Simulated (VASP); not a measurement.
# Si2Mo (I4/mmm) in VASP: settings compared, part 2 of 2

VASP 6.6.1. The steps go on from the part before.

## Step 4: Relaxation of cell and atoms, PBE+D3(BJ)

This run uses another cell than the first one, of 13.42 Å³/atom.

INCAR

```
  PREC = Accurate
  ENCUT = 600
  EDIFF = 1E-6
  ISMEAR = -1
  SIGMA = 0.05
  LREAL = F
  LASPH = T
  NELM = 80
  ALGO = Normal
  ISIF = 3
  LWAVE = F
  LCHARG = F
  GGA = PE
  IVDW = 12
  IBRION = 2
  NSW = 60
  EDIFFG = -0.01
```

KPOINTS

```
Automatic mesh
0
Gamma
  12 12 12
```

POSCAR

```
Si2Mo
1.0
   -1.6000000000      1.6000000000      3.9305000000
    1.6000000000     -1.6000000000      3.9305000000
    1.6000000000      1.6000000000     -3.9305000000
Mo Si
1 2
Direct
    0.0000000000      0.0000000000      0.0000000000
    0.6670000000      0.6670000000      0.0000000000
    0.3330000000      0.3330000000      0.0000000000
```

Potentials or basis: VASP PAW PBE potentials, release 64 (Mo_sv, Si).

The run is started by

```
> cat potpaw_PBE.64/Mo_sv/POTCAR potpaw_PBE.64/Si/POTCAR > POTCAR
> mpirun -np 1 vasp_std > vasp.out
```

OUTCAR:

```text
PREC = Accurate
   ENCUT = 600
   EDIFF = 1E-6
   ISMEAR = -1
   LREAL = F
   LASPH = T
   NELM = 80
   ISIF = 3
   GGA = PE
   IVDW = 12
   IBRION = 2
   NSW = 60
   EDIFFG = -0.01
 IVDW          = 12

 ion  position               nearest neighbor table
   1  0.000  0.000  0.000-   2 2.62   3 2.62   2 2.62   3 2.62   2 2.62   3 2.62   3 2.62   2 2.62
                             2 2.62   3 2.62
   2  0.667  0.667  0.000-   3 2.61   3 2.61   3 2.61   3 2.61   1 2.62   1 2.62   1 2.62   1 2.62
                             1 2.62   3 2.63
   3  0.333  0.333  0.000-   2 2.61   2 2.61   2 2.61   2 2.61   1 2.62   1 2.62   1 2.62   1 2.62
                             1 2.62   2 2.63

  LATTYP: Found a body centered tetragonal cell.
 ALAT       =     3.2000000000
 C/A-ratio  =     2.4565625000

  Lattice vectors:

 A1 = (  -1.6000000000,   1.6000000000,   3.9305000000)
 A2 = (   1.6000000000,  -1.6000000000,   3.9305000000)
 A3 = (   1.6000000000,   1.6000000000,  -3.9305000000)

Analysis of symmetry for initial positions (statically):
=====================================================================
 Subroutine PRICEL returns:
 Original cell was already a primitive cell.

 Routine SETGRP: Setting up the symmetry group for a
 body centered tetragonal supercell.

 Subroutine GETGRP returns: Found 16 space group operations
 (whereof 16 operations were pure point group operations)
 out of a pool of 16 trial point group operations.

The static configuration has the point symmetry D_4h.

Analysis of symmetry for dynamics (positions and initial velocities):
=====================================================================
 Subroutine PRICEL returns:
 Original cell was already a primitive cell.

 Routine SETGRP: Setting up the symmetry group for a
 body centered tetragonal supercell.

 Subroutine GETGRP returns: Found 16 space group operations
 (whereof 16 operations were pure point group operations)
 out of a pool of 16 trial point group operations.

The dynamic configuration has the point symmetry D_4h.

 Subroutine INISYM returns: Found 16 space group operations
 (whereof 16 operations are pure point group operations),
 and found     1 'primitive' translations

[... 112 lines left out ...]
   EFERMI_NEDOS =   21; number of points for ismear=-14 and -15
   IALGO  =     38    algorithm
   IMIX   =      4    mixing-type and parameters
     AMIX     =   0.40;   BMIX     =  1.00
     AMIX_MAG =   1.60;   BMIX_MAG =  1.00
  volume/ion in A,a.u.               =      13.42        90.54
  Fermi-wavevector in a.u.,A,eV,Ry     =   1.338546  2.529484 24.377614  1.791704
  Thomas-Fermi vector in A             =   2.467007
   LORBIT       =      0    0 simple, 1 ext, 2 COOP (PROOUT), +10 PAW based schemes
   GGA     = PE    functional components
   LHFCALC =     F    Hartree Fock is set to
   AEXX    =    0.0000 exact exchange contribution
   IVDW    =    12    specifies the selected vdW correction
   LEPSILON=     F    determine dielectric tensor
   LRPA    =     F    only Hartree local field effects (RPA)
 conjugate gradient relaxation of ions
 non-spin polarized calculation
  energy-cutoff  :      600.00
  volume of cell :       40.25
 maximum number of plane-waves:      1362
   NGX = 19   NGY = 19   NGZ = 19

--------------------------------------- Ionic step        1  -------------------------------------------

 number of electron      22.0000000 magnetization

 Free energy of the ion-electron system (eV)
  ---------------------------------------------------
  ext. energy  EPLUGINS =         0.00000000
  ---------------------------------------------------
  free energy    TOTEN  =       -23.25344590 eV

  energy without entropy =      -23.25119530  energy(sigma->0) =      -23.25232060

------------------------ aborting loop because EDIFF is reached ----------------------------------------

 Edisp (eV)   -1.72848

 E8    (eV) :    -0.7515
[... 319 lines left out ...]
--------------------------------------- Ionic step        9  -------------------------------------------

 number of electron      22.0000000 magnetization

 Free energy of the ion-electron system (eV)
  ---------------------------------------------------
  ext. energy  EPLUGINS =         0.00000000
  ---------------------------------------------------
  free energy    TOTEN  =       -23.23163829 eV

  energy without entropy =      -23.22926533  energy(sigma->0) =      -23.23045181

 E-fermi :  12.5702     XC(G=0): -12.5272

 val. band max:       12.5202438212   @ k =  -0.4167   0.5000   0.3333
 cond. band min:      12.5837084635   @ k =   0.0833  -0.0000   0.0000
 fundamental gap:      0.0634646423
 Fermi energy:        12.5701746747

 k-point     1 :       0.0000    0.0000    0.0000
  band No.  band energies     occupation
      1     -48.1189      2.00000
      2     -22.2884      2.00000
      3     -22.1969      2.00000
      4     -22.1969      2.00000
      5      -1.0154      2.00000
      6       6.0664      2.00000
      7       9.1715      2.00000
      8       9.4342      2.00000
      9       9.8957      2.00000
     10       9.8957      2.00000
     11      12.9672      0.00071
     12      15.6799      0.00000
     13      15.8456      0.00000
     14      16.1865      0.00000
[... 401 lines left out ...]
      2     -22.4451      2.00000
      3     -22.2596      2.00000
      4     -22.2385      2.00000
      5       1.9691      2.00000
      6       4.5052      2.00000
      7       7.1293      2.00000
      8       8.5492      2.00000
      9       9.8602      2.00000
     10      10.4527      2.00000
     11      10.6324      2.00000
     12      14.6470      0.00000
     13      14.9585      0.00000
     14      16.3565      0.00000
     15      17.0617      0.00000

 [... further k-points ...]

------------------------ aborting loop because EDIFF is reached ----------------------------------------

 Edisp (eV)   -1.76675

 E8    (eV) :    -0.7684
[... 26 lines left out ...]
  FREE ENERGIE OF THE ION-ELECTRON SYSTEM (eV)
  ---------------------------------------------------
  free  energy   TOTEN  =       -24.9983885023 eV

  energy  without entropy=      -24.9960155426  energy(sigma->0) =      -24.99720202

 reached required accuracy - stopping structural energy minimisation
```

It took 4.9 min on 1 thread of Intel Xeon 6975P-C (Granite Rapids), shared host; peak memory 0.3 GiB.

Results:

```
Free energy                           : -24.9984 eV
Relaxed volume                        : 13.14 Å³/atom
Relaxed cell                          : a = 4.501 Å, b = 4.501 Å, c = 4.501 Å, α = 138.64°, β = 138.64°, γ = 59.93°
Space group after relaxing (to 0.1 Å) : I4/mmm (No. 139)
Energy gained by relaxing             : 5.5 meV/atom
Ionic steps                           : 9
Pressure after relaxing               : 0.0 GPa
Band gap on the k mesh                : zero (bands 11 and 12 overlap by 0.98 eV)
Dispersion energy per atom            : -0.589 eV
```

Step by step:
```
step  energy change (eV)  largest force (eV/Å)  pressure (GPa)  volume (Å³)
   1              0.0000                0.2769           -4.75        40.25
   2              0.0239                0.1098            9.14        37.98
   3             -0.0154                0.1426            0.21        39.35
   4             -0.0154                0.1395            0.28        39.33
   5             -0.0164                0.0151            0.12        39.38
   6             -0.0165                0.0008            0.10        39.39
   7             -0.0165                0.0038            0.09        39.39
   8             -0.0165                0.0001           -0.12        39.43
   9             -0.0165                0.0017           -0.03        39.41
```

Final structure:
```xyz
3
Lattice="-1.5896 1.5896 3.8992 1.5896 -1.5896 3.8992 1.5896 1.5896 -3.8992" Properties=species:S:1:pos:R:3 pbc="T T T"
Mo    0.0000    0.0000    0.0000
Si    0.0000    0.0000    5.1892
Si    0.0000    0.0000    2.6092
```

Levels at points of the mesh, in eV from the Fermi level:
```csv
k point,band 7,band 8,band 9,band 10,band 11,band 12,band 13,band 14,band 15
"(0.00, 0.00, 0.00)",-3.40,-3.14,-2.67,-2.67,0.40,3.11,3.28,3.62,3.62
"(0.50, 0.00, 0.00)",-5.02,-4.54,-2.65,-2.61,-0.52,2.34,3.13,4.22,4.27
"(0.50, 0.50, 0.00)",-5.74,-5.20,-4.52,-3.14,-1.19,2.40,2.83,3.19,3.38
"(0.50, 0.50, 0.50)",-3.63,-2.26,-0.59,-0.59,-0.48,-0.48,0.54,4.79,5.39
```

## Step 5: Single point, r2SCAN0

This run uses another cell than the first one, of 13.42 Å³/atom.

POSCAR is that of step 4.

INCAR.step1

```
SYSTEM = Si2Mo
PREC = Accurate
ENCUT = 440
EDIFF = 1E-5
ISMEAR = -1
SIGMA = 0.1
LREAL = .FALSE.
LASPH = .TRUE.
NELM = 120
ALGO = Normal
ISIF = 2
LWAVE = .TRUE.
LCHARG = .FALSE.
NBANDS = 18
GGA = PE
GGA_COMPAT = .FALSE.
```

INCAR.step2

```
SYSTEM = Si2Mo
PREC = Accurate
ENCUT = 440
EDIFF = 1E-6
ISMEAR = -1
SIGMA = 0.1
LREAL = .FALSE.
LASPH = .TRUE.
NELM = 120
ALGO = Normal
ISIF = 2
LWAVE = .FALSE.
LCHARG = .FALSE.
METAGGA = R2SCAN
LHFCALC = .TRUE.
AEXX = 0.25
LMIXTAU = .TRUE.
PRECFOCK = Normal
NBANDS = 18
ISTART = 1
GGA_COMPAT = .FALSE.
```

KPOINTS

```
regular mesh
0
G
  6 6 6
  0 0 0
```

The run is started by

```
> cat potpaw_PBE.64/Mo_sv/POTCAR potpaw_PBE.64/Si/POTCAR > POTCAR
> cp INCAR.step1 INCAR
> mpirun -np 1 vasp_std > vasp.out
> cp INCAR.step2 INCAR
> mpirun -np 1 vasp_std > vasp.out
```

Run time: 87 min. Hardware: 1 thread of Intel Xeon 6975P-C (Granite Rapids), shared host; peak memory 0.21 GiB.

It converged, with:

```
Free energy            : -45.8435 eV
Pressure               : -6.3 GPa
Largest force          : 0.513 eV/Å
Band gap on the k mesh : zero (bands 11 and 12 overlap by 1.66 eV)
```

Forces in eV/Å, atoms in the order of the input:
```
Mo   0.000  0.000  0.000
Si   0.000  0.000 -0.513
Si   0.000  0.000  0.513
```

Stress tensor (GPa, compression positive):
```
-5.13  0.00  0.00
 0.00 -5.13  0.00
 0.00  0.00 -8.63
```

Levels at points of the mesh, in eV from the Fermi level:
| k point | band 9 | band 10 | band 11 | band 12 | band 13 | band 14 |
| --- | --- | --- | --- | --- | --- | --- |
| (0.00, 0.00, 0.00) | -3.93 | -3.93 | 0.36 | 3.72 | 3.78 | 4.31 |
| (0.50, 0.00, 0.00) | -3.77 | -3.67 | -1.36 | 3.38 | 3.67 | 5.02 |
| (0.50, 0.50, 0.00) | -5.98 | -4.42 | -2.24 | 3.51 | 3.72 | 3.77 |
| (0.50, 0.50, 0.50) | -1.38 | -1.38 | -1.12 | -1.12 | 0.60 | 5.53 |

Caveat: the cell stands under tension; the PAW data sets were made with another functional, which shifts forces and pressure a little.

## Step 6: The runs side by side

| task | level | cell | k mesh | cutoff (eV) | smearing | grid for exact exchange (PRECFOCK) | share of exact exchange | gap on the mesh (eV) | pressure (GPa) | largest force (eV/Å) |
| --- | --- | --- | --- | --- | --- | --- | --- | --- | --- | --- |
| single point | r2SCAN+D3(BJ) | a = 4.595 Å, angles 138.7, 138.7, 59.9°, 3 atoms | 12 × 12 × 12 | 520 | fermi-dirac 0.05 eV | - | - | none | -11.9 | 0.42 |
| single point | r2SCAN+D3(BJ) | a = 4.624 Å, angles 138.7, 138.7, 59.9°, 3 atoms | 12 × 12 × 12 | 520 | fermi-dirac 0.05 eV | - | - | none | -15.1 | 0.45 |
| relaxation of cell and atoms | PBE+D3(BJ) | relaxed from a = 4.535 Å, angles 138.7, 138.7, 59.9°, 3 atoms | 12 × 12 × 12 | 600 | fermi-dirac 0.05 eV | - | - | none | 0.0 | - |
| single point | r2SCAN0 | a = 4.535 Å, angles 138.7, 138.7, 59.9°, 3 atoms | 6 × 6 × 6 | 440 | fermi-dirac 0.1 eV | Normal | 0.25 | none | -6.3 | 0.51 |

Alike in all rows: potentials or basis VASP PAW PBE potentials, release 64 (Mo_sv, Si); no spin polarisation.

Caveats: the cell stands under tension (at least some runs); the PAW data sets were made with another functional, which shifts forces and pressure a little (at least some runs).

Total energies depend on the potentials used, so only differences within one code and one set of settings carry meaning.

The gap in the log of VASP goes by the Fermi energy; the results here count the filled bands.